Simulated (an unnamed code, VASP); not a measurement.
Two plane-wave programs on Hg

```
Hg
1.0
    -2.06969    2.09039    1.80226
     2.06969   -2.09039    1.80226
     2.06969    2.09039   -1.80226
Hg
1
Direct
  0.00000 0.00000 0.00000
```

Change from the starting cell: strain +0.0100 x Voigt [0, 1, 0, 0, 0, 0], atoms carried along.

Alike in both runs: task single point; functional PBEsol; k mesh 18 × 18 × 18; occupations gaussian, width 0.15 eV; no spin polarisation.

```csv
,VASP,unnamed code
version,VASP 6.6.1,unnamed code
potentials or method,"VASP PAW PBE potentials, release 64 (Hg)","scalar-relativistic, plane waves, PAW"
plane-wave cutoff (eV),520,420
valence electrons in the cell,12,20
```

```tsv
	VASP	unnamed code	unnamed code less VASP
gap on the k mesh at the Fermi level (eV)	none	none	-
pressure (GPa)	-3.1	-3.2	-0.08
traceless stress, the component that is largest in VASP (GPa)	0.12	0.12	-0.002
```

VASP's potentials were made for PBE, not for PBEsol. A gap of «none» marks a metal or a gap that the smearing closes. With one functional, cell and mesh, what is left measures potentials, basis and numerics. VASP's potentials hold 12 valence electrons a cell and the unnamed code's 20, so a difference there can come from the potentials and not from the codes.

Spin-orbit coupling is off throughout.
